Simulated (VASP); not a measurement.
Input of a VASP 6.6.1 run:

Contents of INCAR:

```
  PREC = Accurate
  ENCUT = 500
  EDIFF = 1E-6
  ISMEAR = 0
  SIGMA = 0.2
  LREAL = F
  LASPH = T
  NELM = 120
  ALGO = Normal
  ISIF = 2
  LWAVE = F
  LCHARG = F
  GGA = PE
  NBANDS = 26
  GGA_COMPAT = F
```

KPOINTS

```
regular mesh
0
Gamma
  6 6 3
```

Contents of POSCAR:

```
Tl2Zn
1.0
    3.3868341236      0.0000000000      0.0000000000
   -1.6934170618      2.9330843894      0.0000000000
    0.0000000000      0.0000000000      8.9053704662
Zn Tl
1 2
Direct
    0.0000000000      0.0000000000      0.0000000000
    0.0000000000      0.0000000000      0.3206104429
    0.0000000000      0.0000000000      0.6793895571
```

Potentials or basis: VASP PAW PBE potentials, release 64 (Zn, Tl_d).

The run is started by

```console
$ cat potpaw_PBE.64/Zn/POTCAR potpaw_PBE.64/Tl_d/POTCAR > POTCAR
$ mpirun -np 1 vasp_std > vasp.out
```

(1) Estimate the largest force.

(2) Predict the pressure.

Results:

(1) 0.008 eV/Å.

(2) -0.2 GPa.

Time and hardware: the PBE single point behind this (3 atoms in its input) took 27 s on one MPI rank of Intel Xeon Platinum 8375C (Ice Lake). The host was shared with other jobs.
